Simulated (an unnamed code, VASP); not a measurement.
## One calculation of MgO, two programs

The input INCAR:

```
SYSTEM = MgO
ALGO = Normal
EDIFF = 1E-6
ENCUT = 840
GGA = PE
GGA_COMPAT = .False.
ISIF = 2
ISMEAR = 0
LASPH = .True.
LCHARG = .False.
LREAL = .False.
LWAVE = .False.
NBANDS = 15
NELM = 120
PREC = Accurate
SIGMA = 0.01
```

Contents of KPOINTS:

```
k-points
0
Gamma
  9 9 9
  0 0 0
```

Contents of POSCAR:

```
MgO
1.0
    0.0000000000      2.1130000000      2.1130000000
    2.1130000000      0.0000000000      2.1130000000
    2.1130000000      2.1130000000      0.0000000000
Mg O
1 1
Direct
    0.0000000000      0.0000000000      0.0000000000
    0.5000000000      0.5000000000      0.5000000000
```

Input for the unnamed code:

```yaml
crystal:
  lattice:
    - [0.0, 2.113, 2.113]
    - [2.113, 0.0, 2.113]
    - [2.113, 2.113, 0.0]
  atoms:
    - { symbol: Mg, position: [0.0, 0.0, 0.0] }
    - { symbol: O, position: [0.5, 0.5, 0.5] }
hamiltonian:
  xc: pbe
  pseudopotentials: { kind: paw }
basis:
  ecutwfc: 420
kpoints:
  mp_grid: { grid: [9, 9, 9] }
scf:
  occupations: { method: fixed }
  lower_state_search: "off"
  max_iter: 80
output:
  forces: true
  stress: true
```

Alike in both runs: task single point; functional PBE; k mesh 9 × 9 × 9; no spin polarisation.

|  | VASP | unnamed code |
| --- | --- | --- |
| version | VASP 6.6.1 | unnamed code |
| potentials or method | VASP PAW PBE potentials, release 64 (Mg_sv, O) | PAW, plane waves, scalar-relativistic |
| plane-wave cutoff (eV) | 840 | 420 |
| occupations | gaussian, width 0.01 eV | fixed |
| valence electrons in the cell | 16 | 16 |

VASP gave:

```
pressure (GPa) : 3.1
```

**Question.** What did the unnamed code give for the same quantities?

**Answer.** Pressure (GPa): 3.0.

How long it took:

|  | unnamed code | VASP |
| --- | --- | --- |
| wall time | 0.44 s | not given |
| run on | 2 threads | 1 core |
| processor | Arm Neoverse V1 | AMD EPYC 7R13 (Zen 3) |
| launch command | `dft run input.yaml --threads 2 --pin off --max-ram 5120MiB --backend cpu --events-out ev --progress --plain --runs-dir out` | `mpirun -np 1 vasp_std > vasp.out` |

Each time is that of a single run on a host shared with other jobs, which can slow it. A time includes anything else that the run computed. The unnamed code was a development build. These times show the scale of the cost.
